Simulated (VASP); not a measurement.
# Sc4Co7Ge6 (Im-3m) in VASP: single point with PBE

Aim: the single point of Sc4Co7Ge6 with PBE.

Program: VASP 6.6.1. These are calculated values, not measurements. Logs are shortened: lines on timing, memory, paths and dates and some standing lists are left out, and cuts for length are marked.

### Step 1. The cell of the first run

Symmetry: Im-3m, No. 229, cubic system. Conventional cell: a = 7.845 Å, b = 7.845 Å, c = 7.845 Å, α = 90.00°, β = 90.00°, γ = 90.00°. Within 3.7 Å of Sc (site symmetry -3m) lie 8 Co at 2.77 to 3.40 Å and 6 Ge at 2.82 Å. Within 3.2 Å of Co (site symmetry -4m2) lie 4 Ge at 2.43 Å and 4 Sc at 2.77 Å and 4 Co at 2.77 Å. Co (site symmetry m-3m) has 6 Ge at 2.49 Å and 8 Sc at 3.40 Å within 3.4 Å. Within 3.2 Å of Ge (site symmetry 4mm) lie 5 Co at 2.43 to 2.49 Å and 4 Sc at 2.82 Å and 1 Ge at 2.87 Å.

### Step 2. Single point, PBE

INCAR reads:

```
SYSTEM = Sc4Co7Ge6
PREC = Accurate
ENCUT = 520
EDIFF = 1E-6
ISMEAR = 0
SIGMA = 0.1
LREAL = Auto
LASPH = .TRUE.
NELM = 100
ALGO = Normal
ISIF = 2
LWAVE = .FALSE.
LCHARG = .FALSE.
GGA = PE
NBANDS = 110
```

KPOINTS reads:

```
regular mesh
0
G
  6 6 6
  0 0 0
```

POSCAR reads:

```
Sc4Co7Ge6
1.0
   -3.9224113884      3.9224113884      3.9224113884
    3.9224113884     -3.9224113884      3.9224113884
    3.9224113884      3.9224113884     -3.9224113884
Sc Co Ge
4 7 6
Direct
    0.0000000000      0.0000000000      0.5000000000
    0.0000000000      0.5000000000      0.0000000000
    0.5000000000      0.0000000000      0.0000000000
    0.5000000000      0.5000000000      0.5000000000
    0.7500000000      0.2500000000      0.5000000000
    0.7500000000      0.5000000000      0.2500000000
    0.5000000000      0.2500000000      0.7500000000
    0.2500000000      0.5000000000      0.7500000000
    0.2500000000      0.7500000000      0.5000000000
    0.5000000000      0.7500000000      0.2500000000
    0.0000000000      0.0000000000      0.0000000000
    0.6830247557      0.6830247557      0.0000000000
    0.3169752443      0.0000000000      0.3169752443
    0.0000000000      0.3169752443      0.3169752443
    0.3169752443      0.3169752443      0.0000000000
    0.6830247557      0.0000000000      0.6830247557
    0.0000000000      0.6830247557      0.6830247557
```

Potentials or basis: VASP PAW PBE potentials, release 64 (Sc_sv, Co, Ge_d).

On the command line:

```sh
$ cat potpaw_PBE.64/Sc_sv/POTCAR potpaw_PBE.64/Co/POTCAR potpaw_PBE.64/Ge_d/POTCAR > POTCAR
$ mpirun -np 1 vasp_std > vasp.out
```

OUTCAR:

```text
SYSTEM = Sc4Co7Ge6
   PREC = Accurate
   ENCUT = 520
   EDIFF = 1E-6
   ISMEAR = 0
   LREAL = Auto
   LASPH = .TRUE.
   NELM = 100
   ISIF = 2
   GGA = PE

 ion  position               nearest neighbor table
   1  0.000  0.000  0.500-   5 2.77   7 2.77   8 2.77   9 2.77   6 2.77  10 2.77  16 2.82  17 2.82
                            13 2.82  14 2.82  15 2.82  12 2.82
   2  0.000  0.500  0.000-   6 2.77   8 2.77   9 2.77  10 2.77   5 2.77   7 2.77  14 2.82  17 2.82
                            15 2.82  12 2.82  16 2.82  13 2.82
   3  0.500  0.000  0.000-   5 2.77   6 2.77   7 2.77  10 2.77   9 2.77   8 2.77  13 2.82  16 2.82
                            15 2.82  12 2.82  14 2.82  17 2.82
   4  0.500  0.500  0.500-   5 2.77   6 2.77   7 2.77   8 2.77   9 2.77  10 2.77  12 2.82  16 2.82
                            17 2.82  15 2.82  13 2.82  14 2.82
   5  0.750  0.250  0.500-  13 2.43  14 2.43  16 2.43  17 2.43   7 2.77   8 2.77   1 2.77   2 2.77
                             4 2.77   6 2.77   3 2.77  10 2.77
   6  0.750  0.500  0.250-  12 2.43  14 2.43  15 2.43  17 2.43   9 2.77  10 2.77   1 2.77   2 2.77
                             4 2.77   5 2.77   7 2.77   3 2.77
   7  0.500  0.250  0.750-  15 2.43  13 2.43  12 2.43  16 2.43   6 2.77   8 2.77   2 2.77   3 2.77
                             4 2.77   5 2.77   9 2.77   1 2.77
   8  0.250  0.500  0.750-  15 2.43  14 2.43  12 2.43  17 2.43   9 2.77  10 2.77   2 2.77   3 2.77
                             4 2.77   7 2.77   1 2.77   5 2.77
   9  0.250  0.750  0.500-  13 2.43  14 2.43  16 2.43  17 2.43   8 2.77  10 2.77   1 2.77   3 2.77
                             4 2.77   7 2.77   2 2.77   6 2.77
  10  0.500  0.750  0.250-  12 2.43  13 2.43  15 2.43  16 2.43   6 2.77   9 2.77   1 2.77   3 2.77
                             4 2.77   5 2.77   8 2.77   2 2.77
  11  0.000  0.000  0.000-  12 2.49  13 2.49  14 2.49  15 2.49  16 2.49  17 2.49
  12  0.683  0.683  0.000-   6 2.43  10 2.43   8 2.43   7 2.43  11 2.49   3 2.82   1 2.82   2 2.82
                             4 2.82  15 2.87
  13  0.317  0.000  0.317-   5 2.43   7 2.43   9 2.43  10 2.43  11 2.49   3 2.82   1 2.82   4 2.82
                             2 2.82  16 2.87
  14  0.000  0.317  0.317-   5 2.43   6 2.43   8 2.43   9 2.43  11 2.49   2 2.82   1 2.82   4 2.82
                             3 2.82  17 2.87
  15  0.317  0.317  0.000-   7 2.43   8 2.43   6 2.43  10 2.43  11 2.49   4 2.82   2 2.82   3 2.82
                             1 2.82  12 2.87
  16  0.683  0.000  0.683-   5 2.43   7 2.43   9 2.43  10 2.43  11 2.49   3 2.82   1 2.82   4 2.82
                             2 2.82  13 2.87
  17  0.000  0.683  0.683-   5 2.43   6 2.43   8 2.43   9 2.43  11 2.49   2 2.82   1 2.82   4 2.82
                             3 2.82  14 2.87

  LATTYP: Found a body centered cubic cell.
 ALAT       =     7.8448227768

  Lattice vectors:

 A1 = (  -3.9224113884,   3.9224113884,   3.9224113884)
 A2 = (   3.9224113884,  -3.9224113884,   3.9224113884)
 A3 = (   3.9224113884,   3.9224113884,  -3.9224113884)

Analysis of symmetry for initial positions (statically):
=====================================================================
 Subroutine PRICEL returns:
 Original cell was already a primitive cell.

 Routine SETGRP: Setting up the symmetry group for a
 body centered cubic supercell.

 Subroutine GETGRP returns: Found 48 space group operations
 (whereof 48 operations were pure point group operations)
 out of a pool of 48 trial point group operations.

The static configuration has the point symmetry O_h .

Analysis of symmetry for dynamics (positions and initial velocities):
=====================================================================
 Subroutine PRICEL returns:
 Original cell was already a primitive cell.

 Routine SETGRP: Setting up the symmetry group for a
 body centered cubic supercell.

 Subroutine GETGRP returns: Found 48 space group operations
 (whereof 48 operations were pure point group operations)
 out of a pool of 48 trial point group operations.

The dynamic configuration has the point symmetry O_h .

 Subroutine INISYM returns: Found 48 space group operations
 (whereof 48 operations are pure point group operations),
 and found     1 'primitive' translations

----------------------------------------------------------------------------------------

                                     Primitive cell

  volume of cell :     241.3901

  direct lattice vectors                    reciprocal lattice vectors
    -3.922411388  3.922411388  3.922411388     0.000000000  0.127472606  0.127472606
     3.922411388 -3.922411388  3.922411388     0.127472606  0.000000000  0.127472606
     3.922411388  3.922411388 -3.922411388     0.127472606  0.127472606  0.000000000

  length of vectors
     6.793815813  6.793815813  6.793815813     0.180273488  0.180273488  0.180273488

  position of ions in fractional coordinates (direct lattice)
[... 52 lines left out ...]

  Length of vectors
     0.030045581  0.030045581  0.030045581

  Shift w.r.t. Gamma in fractional coordinates (k-lattice)
     0.000000000  0.000000000  0.000000000

 Subroutine IBZKPT returns following result:
 ===========================================

 Found     16 irreducible k-points:

 Following reciprocal coordinates:
            Coordinates               Weight
  0.000000  0.000000  0.000000      1.000000
  0.166667  0.000000  0.000000     12.000000
  0.333333  0.000000  0.000000     12.000000
  0.500000  0.000000  0.000000      6.000000
  0.166667  0.166667  0.000000     24.000000
  0.333333  0.166667  0.000000     48.000000
[... 8 lines left out ...]
  0.500000  0.500000  0.333333     12.000000
  0.500000  0.500000  0.500000      1.000000
   k-points           NKPTS =     16   k-points in BZ     NKDIM =     16   number of bands    NBANDS=    110
   number of dos      NEDOS =    301   number of ions     NIONS =     17
   total plane-waves  NPLWV = 157464
   dimension x,y,z NGX =    54 NGY =   54 NGZ =   54
   dimension x,y,z NGXF=   108 NGYF=  108 NGZF=  108
   ions per type =               4   7   6
   NGX,Y,Z   is equivalent  to a cutoff of  13.21, 13.21, 13.21 a.u.
   NGXF,Y,Z  is equivalent  to a cutoff of  26.43, 26.43, 26.43 a.u.
 SYSTEM =  Sc4Co7Ge6
   PREC   = accura    normal or accurate (medium, high low for compatibility)
   ISTART =      0    job   : 0-new  1-cont  2-samecut
   ICHARG =      2    charge: 1-file 2-atom 10-const
   ISPIN  =      1    spin polarized calculation?
   LNONCOLLINEAR =      F non collinear calculations
   LSORBIT =      F    spin-orbit coupling
   LASPH  =      T    aspherical Exc in radial PAW
   ENCUT  =  520.0 eV  38.22 Ry    6.18 a.u.  12.63 12.63 12.63*2*pi/ulx,y,z
   NELM   =    100;   NELMIN=  2; NELMDL= -5     # of ELM steps
   EDIFF  = 0.1E-05   stopping-criterion for ELM
   LREAL  =      T    real-space projection
   EDIFFG = 0.1E-04   stopping-criterion for IOM
   NSW    =      0    number of steps for IOM
   IBRION =     -1    ionic relax: 0-MD 1-quasi-New 2-CG
   NFREE  =      0    steps in history (QN), initial steepest desc. (CG)
   ISIF   =      2    stress and relaxation
   ISYM   =      2    0-nonsym 1-usesym 2-fastsym
   POTIM  = 0.5000    time-step for ionic-motion
   TEBEG  =    0.0;   TEEND  =   0.0 temperature during run
   PSTRESS=    0.0 pullay stress
   NELECT =     191.0000    total number of electrons
   NUPDOWN=      -1.0000    fix difference up-down
   EMIN   =  10.00;   EMAX   =-10.00  energy-range for DOS
   EFERMI =   0.00;   METHOD = LEGACY
   ISMEAR =     0;   SIGMA  =   0.10  broadening in eV -4-tet -1-fermi 0-gaus
   EFERMI_NEDOS =   21; number of points for ismear=-14 and -15
   IALGO  =     38    algorithm
   IMIX   =      4    mixing-type and parameters
     AMIX     =   0.40;   BMIX     =  1.00
     AMIX_MAG =   1.60;   BMIX_MAG =  1.00
  volume/ion in A,a.u.               =      14.20        95.82
  Fermi-wavevector in a.u.,A,eV,Ry     =   1.514187  2.861398 31.194920  2.292762
  Thomas-Fermi vector in A             =   2.623878
   LORBIT       =      0    0 simple, 1 ext, 2 COOP (PROOUT), +10 PAW based schemes
   GGA     = PE    functional components
   LHFCALC =     F    Hartree Fock is set to
   AEXX    =    0.0000 exact exchange contribution
   IVDW    =     0    specifies the selected vdW correction
   LEPSILON=     F    determine dielectric tensor
   LRPA    =     F    only Hartree local field effects (RPA)
 non-spin polarized calculation
 Gauss-broadening in eV      SIGMA  =   0.10
  energy-cutoff  :      520.00
  volume of cell :      241.39
 maximum number of plane-waves:      6537
 NGX is ok and might be reduce to    54
   NGX = 25   NGY = 25   NGZ = 25

 number of electron     191.0000089 magnetization

 Free energy of the ion-electron system (eV)
  ---------------------------------------------------
  ext. energy  EPLUGINS =         0.00000000
  ---------------------------------------------------
  free energy    TOTEN  =      -111.69161140 eV

  energy without entropy =     -111.63841120  energy(sigma->0) =     -111.66501130

 E-fermi :   7.8994     XC(G=0): -12.2919

 val. band max:        7.8820739446   @ k =   0.3333   0.0000   0.0000
 cond. band min:       7.9018033765   @ k =   0.5000   0.5000   0.1667
 fundamental gap:      0.0197294319
 Fermi energy:         7.8994124453

 k-point     1 :       0.0000    0.0000    0.0000
  band No.  band energies     occupation
      1     -41.1675      2.00000
      2     -41.1631      2.00000
      3     -41.1631      2.00000
      4     -41.1631      2.00000
      5     -19.9654      2.00000
      6     -19.9654      2.00000
[... 1749 lines left out ...]
    106      10.4527      0.00000
    107      10.4529      0.00000
 [bands above 107 left out]

------------------------ aborting loop because EDIFF is reached ----------------------------------------

  FORCE on cell =-STRESS in cart. coord.  units (eV):
  Direction    XX          YY          ZZ          XY          YZ          ZX
  --------------------------------------------------------------------------------------
  -------------------------------------------------------------------------------------
  Total        0.3760390      0.3760390      0.3760390      0.0000000      0.0000000     -0.0000000
  in kB        2.4958822      2.4958822      2.4958822      0.0000000      0.0000000     -0.0000000
  external PRESSURE =       2.4958822 kB  Pullay stress =       0.0000000 kB

 VOLUME and BASIS-vectors are now :
 -----------------------------------------------------------------------------
  energy-cutoff  :      520.00
  volume of cell :      241.39
      direct lattice vectors                 reciprocal lattice vectors
    -3.922411388  3.922411388  3.922411388     0.000000000  0.127472606  0.127472606
     3.922411388 -3.922411388  3.922411388     0.127472606  0.000000000  0.127472606
     3.922411388  3.922411388 -3.922411388     0.127472606  0.127472606  0.000000000

 POSITION                                       TOTAL-FORCE (eV/Angst)
 -----------------------------------------------------------------------------------
      1.96121      1.96121     -1.96121         0.000000     -0.000000      0.000000
      1.96121     -1.96121      1.96121         0.000000     -0.000000      0.000000
     -1.96121      1.96121      1.96121         0.000000     -0.000000      0.000000
      1.96121      1.96121      1.96121         0.000000     -0.000000      0.000000
      0.00000      3.92241      1.96121         0.000000     -0.000000      0.000000
      0.00000      1.96121      3.92241         0.000000     -0.000000      0.000000
[... 9 lines left out ...]
      0.00000      5.35821      0.00000         0.000000     -0.006577      0.000000
      5.35821      0.00000      0.00000        -0.006577     -0.000000      0.000000
 -----------------------------------------------------------------------------------
    total drift:                                0.000000      0.000000     -0.000000

  FREE ENERGIE OF THE ION-ELECTRON SYSTEM (eV)
  ---------------------------------------------------
  free  energy   TOTEN  =      -111.6916114044 eV

  energy  without entropy=     -111.6384112043  energy(sigma->0) =     -111.66501130
```

Run time: 30 min. Hardware: 1 thread of AMD EPYC 7R13 (Zen 3), shared host; peak memory 0.51 GiB.

Results:

```
Free energy            : -111.6916 eV
Pressure               : 0.2 GPa
Largest force          : 0.007 eV/Å
Band gap on the k mesh : zero (an odd number of electrons rules out a gap without spin polarisation)
```

Forces on the atoms (eV/Å):
```
Sc   0.000  0.000  0.000
Sc   0.000  0.000  0.000
Sc   0.000  0.000  0.000
Sc   0.000  0.000  0.000
Co   0.000  0.000  0.000
Co   0.000  0.000  0.000
Co   0.000  0.000  0.000
Co   0.000  0.000  0.000
Co   0.000  0.000  0.000
Co   0.000  0.000  0.000
Co   0.000  0.000  0.000
Ge   0.000  0.000 -0.007
Ge   0.000  0.007  0.000
Ge   0.007  0.000  0.000
Ge   0.000  0.000  0.007
Ge   0.000 -0.007  0.000
Ge  -0.007  0.000  0.000
```

Caveat: the run has no spin polarisation.
